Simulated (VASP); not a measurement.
Crystal: BaAlGeH.

```xyz
4
Lattice="4.3448 0.0000 0.0000 -2.1724 3.7627 0.0000 0.0000 0.0000 5.2161" Properties=species:S:1:pos:R:3 pbc="T T T"
Ba    0.0000    0.0000    0.0000
Al    2.1724    1.2542    2.8141
Ge    0.0000    2.5085    2.3738
H     2.1724    1.2542    4.5395
```

- Program: VASP 6.6.1
- Task: relaxation of cell and atoms
- Functional: PBEsol
- Potentials or basis: VASP PAW PBE potentials, release 64 (Ba_sv, Al, Ge_d, H)
- Cutoff: 500 eV
- k mesh: 8 × 8 × 6
- Occupations: fermi-dirac, width 0.05 eV
- Spin: no spin polarisation

At the start: pressure -0.8 GPa; volume 21.32 Å³/atom.

Task: Where does the relaxation end?

Result: Over 13 steps the energy falls by 2.2 meV/atom and the volume is 20.84 Å³/atom (-2.2 %); space group P3m1 (No. 156, to 0.1 Å) before and after.

Step by step:
```tsv
step	energy change (eV)	largest force (eV/Å)	pressure (GPa)	volume (Å³)
1	0.0000	0.1319	-0.80	85.27
2	-0.0050	0.1119	-0.04	83.96
3	-0.0052	0.1068	0.16	83.63
4	-0.0069	0.0659	0.08	83.59
5	-0.0082	0.0652	-0.07	83.49
6	-0.0082	0.0563	-0.05	83.50
7	-0.0085	0.0264	0.00	83.36
8	-0.0085	0.0220	0.02	83.33
9	-0.0086	0.0112	0.00	83.36
10	-0.0086	0.0029	-0.02	83.38
11	-0.0086	0.0019	0.02	83.33
12	-0.0086	0.0025	0.00	83.35
13	-0.0086	0.0014	-0.01	83.36
```

Final structure:
```yaml
crystal:
  lattice:
    - [4.33690, 0.00000, 0.00000]
    - [-2.16845, 3.75586, 0.00000]
    - [0.00000, 0.00000, 5.11758]
  atoms:
    - { symbol: Ba, position: [0.00000, 0.00000, 0.99801] }
    - { symbol: Al, position: [0.66667, 0.33333, 0.53628] }
    - { symbol: Ge, position: [0.33333, 0.66667, 0.45374] }
    - { symbol: H, position: [0.66667, 0.33333, 0.87688] }
```

Caveat: the PAW data sets were made with another functional, which shifts forces and pressure a little.

The PBEsol cell relaxation behind this (4 atoms in its input) took 4.8 min of wall time on one MPI rank of Intel Xeon (Emerald Rapids). Launch command: `mpirun -np 1 vasp_std > vasp.out`. The host was shared with other jobs.
